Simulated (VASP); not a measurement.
# CaF2 (Fm-3m) in VASP: further runs

Runs on CaF2. Level: PBE. Tasks: single point, relaxation of cell and atoms.

Everything below comes from runs of VASP 6.6.1. Logs are shortened: lines on timing, memory, paths and dates and some standing lists are left out, and cuts for length are marked.

### Step 1. The cell of the first run

The structure is cubic, space group Fm-3m (No. 225). Conventional cell: a = 5.511 Å, b = 5.511 Å, c = 5.511 Å, α = 90.00°, β = 90.00°, γ = 90.00°. Ca (site symmetry m-3m) has 8 F at 2.39 Å within 3.2 Å. F (site symmetry -43m) has 4 Ca at 2.39 Å and 6 F at 2.76 Å within 3.2 Å.

### Step 2. Single point, PBE

INCAR reads:

```
SYSTEM = CaF2
PREC = Accurate ; ENCUT = 600
EDIFF = 1E-6 ; ISMEAR = 0
SIGMA = 0.01 ; LREAL = .False.
LASPH = .True. ; NELM = 120
ALGO = Normal ; ISIF = 2
LWAVE = .False. ; LCHARG = .False.
GGA = PE ; NBANDS = 19
GGA_COMPAT = .False.
```

KPOINTS reads:

```
regular mesh
0
Gamma
  8 8 8
  0 0 0
```

POSCAR reads:

```
CaF2
1.0
    0.0000000000      2.7555092272      2.7555092272
    2.7555092272      0.0000000000      2.7555092272
    2.7555092272      2.7555092272      0.0000000000
Ca F
1 2
Direct
    0.0000000000      0.0000000000      0.0000000000
    0.2500000000      0.2500000000      0.2500000000
    0.7500000000      0.7500000000      0.7500000000
```

Potentials or basis: VASP PAW PBE potentials, release 64 (Ca_sv, F).

Run with:

```bash
> cat potpaw_PBE.64/Ca_sv/POTCAR potpaw_PBE.64/F/POTCAR > POTCAR
> mpirun -np 1 vasp_std > vasp.out
```

OUTCAR:

```text
SYSTEM = CaF2
   PREC = Accurate
   ENCUT = 600
   EDIFF = 1E-6
   ISMEAR = 0
   LREAL = .False.
   LASPH = .True.
   NELM = 120
   ISIF = 2
   GGA = PE

 ion  position               nearest neighbor table
   1  0.000  0.000  0.000-   3 2.39   3 2.39   3 2.39   2 2.39   2 2.39   2 2.39   3 2.39   2 2.39

   2  0.250  0.250  0.250-   1 2.39   1 2.39   1 2.39   1 2.39
   3  0.750  0.750  0.750-   1 2.39   1 2.39   1 2.39   1 2.39

  LATTYP: Found a face centered cubic cell.
 ALAT       =     5.5110184544

  Lattice vectors:

 A1 = (   0.0000000000,   2.7555092272,   2.7555092272)
 A2 = (   2.7555092272,   0.0000000000,   2.7555092272)
 A3 = (   2.7555092272,   2.7555092272,   0.0000000000)

Analysis of symmetry for initial positions (statically):
=====================================================================
 Subroutine PRICEL returns:
 Original cell was already a primitive cell.

 Routine SETGRP: Setting up the symmetry group for a
 face centered cubic supercell.

 Subroutine GETGRP returns: Found 48 space group operations
 (whereof 48 operations were pure point group operations)
 out of a pool of 48 trial point group operations.

The static configuration has the point symmetry O_h .

Analysis of symmetry for dynamics (positions and initial velocities):
=====================================================================
 Subroutine PRICEL returns:
 Original cell was already a primitive cell.

 Routine SETGRP: Setting up the symmetry group for a
 face centered cubic supercell.

 Subroutine GETGRP returns: Found 48 space group operations
 (whereof 48 operations were pure point group operations)
 out of a pool of 48 trial point group operations.

The dynamic configuration has the point symmetry O_h .

 Subroutine INISYM returns: Found 48 space group operations
 (whereof 48 operations are pure point group operations),
 and found     1 'primitive' translations

----------------------------------------------------------------------------------------

                                     Primitive cell

  volume of cell :      41.8442

  direct lattice vectors                    reciprocal lattice vectors
     0.000000000  2.755509227  2.755509227    -0.181454664  0.181454664  0.181454664
     2.755509227  0.000000000  2.755509227     0.181454664 -0.181454664  0.181454664
     2.755509227  2.755509227  0.000000000     0.181454664  0.181454664 -0.181454664

  length of vectors
     3.896878520  3.896878520  3.896878520     0.314288697  0.314288697  0.314288697

  position of ions in fractional coordinates (direct lattice)
     0.000000000  0.000000000  0.000000000
     0.250000000  0.250000000  0.250000000
     0.750000000  0.750000000  0.750000000

  ion indices of the primitive-cell ions
   primitive index   ion index
                 1           1
                 2           2
                 3           3

----------------------------------------------------------------------------------------

 KPOINTS: regular mesh

Automatic generation of k-mesh.
 Grid dimensions read from file:
 generate k-points for:    8    8    8

 Generating k-lattice:

  Cartesian coordinates                     Fractional coordinates (reciprocal lattice)
    -0.022681833  0.022681833  0.022681833     0.125000000  0.000000000  0.000000000
     0.022681833 -0.022681833  0.022681833     0.000000000  0.125000000  0.000000000
     0.022681833  0.022681833 -0.022681833     0.000000000  0.000000000  0.125000000

  Length of vectors
     0.039286087  0.039286087  0.039286087

  Shift w.r.t. Gamma in fractional coordinates (k-lattice)
     0.000000000  0.000000000  0.000000000

 Subroutine IBZKPT returns following result:
 ===========================================

 Found     29 irreducible k-points:

 Following reciprocal coordinates:
            Coordinates               Weight
  0.000000  0.000000  0.000000      1.000000
  0.125000  0.000000  0.000000      8.000000
  0.250000  0.000000  0.000000      8.000000
  0.375000  0.000000  0.000000      8.000000
  0.500000  0.000000  0.000000      4.000000
  0.125000  0.125000  0.000000      6.000000
[... 16 lines left out ...]
  0.500000  0.250000  0.125000     48.000000
 -0.375000  0.250000  0.125000     24.000000
 [... further k-points ...]
   k-points           NKPTS =     29   k-points in BZ     NKDIM =     29   number of bands    NBANDS=     19
   number of dos      NEDOS =    301   number of ions     NIONS =      3
   total plane-waves  NPLWV =  32768
   dimension x,y,z NGX =    32 NGY =   32 NGZ =   32
   dimension x,y,z NGXF=    64 NGYF=   64 NGZF=   64
   ions per type =               1   2
   NGX,Y,Z   is equivalent  to a cutoff of  13.65, 13.65, 13.65 a.u.
   NGXF,Y,Z  is equivalent  to a cutoff of  27.30, 27.30, 27.30 a.u.
 SYSTEM =  CaF2
   PREC   = accura    normal or accurate (medium, high low for compatibility)
   ISTART =      0    job   : 0-new  1-cont  2-samecut
   ICHARG =      2    charge: 1-file 2-atom 10-const
   ISPIN  =      1    spin polarized calculation?
   LNONCOLLINEAR =      F non collinear calculations
   LSORBIT =      F    spin-orbit coupling
   LASPH  =      T    aspherical Exc in radial PAW
   ENCUT  =  600.0 eV  44.10 Ry    6.64 a.u.   7.78  7.78  7.78*2*pi/ulx,y,z
   NELM   =    120;   NELMIN=  2; NELMDL= -5     # of ELM steps
   EDIFF  = 0.1E-05   stopping-criterion for ELM
   LREAL  =      F    real-space projection
   EDIFFG = 0.1E-04   stopping-criterion for IOM
   NSW    =      0    number of steps for IOM
   IBRION =     -1    ionic relax: 0-MD 1-quasi-New 2-CG
   NFREE  =      0    steps in history (QN), initial steepest desc. (CG)
   ISIF   =      2    stress and relaxation
   ISYM   =      2    0-nonsym 1-usesym 2-fastsym
   POTIM  = 0.5000    time-step for ionic-motion
   TEBEG  =    0.0;   TEEND  =   0.0 temperature during run
   PSTRESS=    0.0 pullay stress
   NELECT =      24.0000    total number of electrons
   NUPDOWN=      -1.0000    fix difference up-down
   EMIN   =  10.00;   EMAX   =-10.00  energy-range for DOS
   EFERMI =   0.00;   METHOD = LEGACY
   ISMEAR =     0;   SIGMA  =   0.01  broadening in eV -4-tet -1-fermi 0-gaus
   EFERMI_NEDOS =   21; number of points for ismear=-14 and -15
   IALGO  =     38    algorithm
   IMIX   =      4    mixing-type and parameters
     AMIX     =   0.40;   BMIX     =  1.00
     AMIX_MAG =   1.60;   BMIX_MAG =  1.00
  volume/ion in A,a.u.               =      13.95        94.13
  Fermi-wavevector in a.u.,A,eV,Ry     =   1.360191  2.570389 25.172422  1.850121
  Thomas-Fermi vector in A             =   2.486875
   LORBIT       =      0    0 simple, 1 ext, 2 COOP (PROOUT), +10 PAW based schemes
   GGA     = PE    functional components
   LHFCALC =     F    Hartree Fock is set to
   AEXX    =    0.0000 exact exchange contribution
   IVDW    =     0    specifies the selected vdW correction
   LEPSILON=     F    determine dielectric tensor
   LRPA    =     F    only Hartree local field effects (RPA)
 non-spin polarized calculation
 Gauss-broadening in eV      SIGMA  =   0.01
  energy-cutoff  :      600.00
  volume of cell :       41.84
 maximum number of plane-waves:      1411
   NGX = 15   NGY = 15   NGZ = 15

 number of electron      24.0000003 magnetization

 Free energy of the ion-electron system (eV)
  ---------------------------------------------------
  ext. energy  EPLUGINS =         0.00000000
  ---------------------------------------------------
  free energy    TOTEN  =       -17.34474699 eV

  energy without entropy =      -17.34474699  energy(sigma->0) =      -17.34474699

 E-fermi :  -1.0349     XC(G=0):  -9.4990

 val. band max:       -1.1124057438   @ k =   0.5000   0.5000   0.0000
 cond. band min:       6.0104008020   @ k =   0.0000   0.0000   0.0000
 fundamental gap:      7.1228065458
 Fermi energy:        -1.0348860651

 k-point     1 :       0.0000    0.0000    0.0000
  band No.  band energies     occupation
      1     -37.2666      2.00000
      2     -20.9822      2.00000
      3     -20.2511      2.00000
      4     -18.2056      2.00000
      5     -18.2056      2.00000
      6     -18.2056      2.00000
[... 11 lines left out ...]
     18       9.9048      0.00000
     19      15.6136      0.00000

 k-point     2 :       0.1250    0.0000    0.0000
  band No.  band energies     occupation
      1     -37.2624      2.00000
      2     -21.0196      2.00000
      3     -20.2878      2.00000
      4     -18.2110      2.00000
      5     -18.2110      2.00000
      6     -18.1400      2.00000
[... 11 lines left out ...]
     18       9.8679      0.00000
     19      14.8927      0.00000

 k-point     3 :       0.2500    0.0000    0.0000
  band No.  band energies     occupation
      1     -37.2523      2.00000
      2     -21.0824      2.00000
      3     -20.4071      2.00000
      4     -18.2242      2.00000
      5     -18.2242      2.00000
      6     -17.9756      2.00000
[... 11 lines left out ...]
     18       9.7787      0.00000
     19      13.6054      0.00000

 k-point     4 :       0.3750    0.0000    0.0000
  band No.  band energies     occupation
      1     -37.2421      2.00000
      2     -21.1047      2.00000
      3     -20.5675      2.00000
      4     -18.2372      2.00000
      5     -18.2372      2.00000
      6     -17.8065      2.00000
[... 407 lines left out ...]
     18       9.9022      0.00000
     19      14.0619      0.00000

 k-point    23 :       0.5000    0.2500    0.1250
  band No.  band energies     occupation
      1     -37.2366      2.00000
      2     -21.0959      2.00000
      3     -20.6842      2.00000
      4     -18.2581      2.00000
      5     -18.0981      2.00000
      6     -17.8358      2.00000
[... 11 lines left out ...]
     18      10.5635      0.00000
     19      13.3547      0.00000

 k-point    24 :      -0.3750    0.2500    0.1250
  band No.  band energies     occupation
      1     -37.2332      2.00000
      2     -21.0322      2.00000
      3     -20.8164      2.00000
      4     -18.2646      2.00000
      5     -18.0546      2.00000
      6     -17.8154      2.00000
[... 11 lines left out ...]
     18      11.2170      0.00000
     19      12.7620      0.00000

 [... further k-points ...]

------------------------ aborting loop because EDIFF is reached ----------------------------------------

  FORCE on cell =-STRESS in cart. coord.  units (eV):
  Direction    XX          YY          ZZ          XY          YZ          ZX
  --------------------------------------------------------------------------------------
  -------------------------------------------------------------------------------------
  Total        0.0473958      0.0473958      0.0473958      0.0000000     -0.0000000      0.0000000
  in kB        1.8147412      1.8147412      1.8147412      0.0000000     -0.0000000      0.0000000
  external PRESSURE =       1.8147412 kB  Pullay stress =       0.0000000 kB

 VOLUME and BASIS-vectors are now :
 -----------------------------------------------------------------------------
  energy-cutoff  :      600.00
  volume of cell :       41.84
      direct lattice vectors                 reciprocal lattice vectors
     0.000000000  2.755509227  2.755509227    -0.181454664  0.181454664  0.181454664
     2.755509227  0.000000000  2.755509227     0.181454664 -0.181454664  0.181454664
     2.755509227  2.755509227  0.000000000     0.181454664  0.181454664 -0.181454664

 POSITION                                       TOTAL-FORCE (eV/Angst)
 -----------------------------------------------------------------------------------
      0.00000      0.00000      0.00000         0.000000      0.000000      0.000000
      1.37775      1.37775      1.37775        -0.000000     -0.000000      0.000000
      4.13326      4.13326      4.13326         0.000000      0.000000     -0.000000
 -----------------------------------------------------------------------------------
    total drift:                                0.000000     -0.000000      0.000000

  FREE ENERGIE OF THE ION-ELECTRON SYSTEM (eV)
  ---------------------------------------------------
  free  energy   TOTEN  =       -17.3447469948 eV

  energy  without entropy=      -17.3447469948  energy(sigma->0) =      -17.34474699
```

Wall time 37 s (1 thread of Intel Xeon 8259CL, shared host); peak memory 0.18 GiB.

What came out:

| Quantity | Value |
| --- | --- |
| Free energy | -17.3447 eV |
| Pressure | 0.2 GPa |
| Band gap on the k mesh | 7.12 eV (least direct gap 7.37 eV) |

A k mesh can miss the band edges.

[end of part 1 of 2]
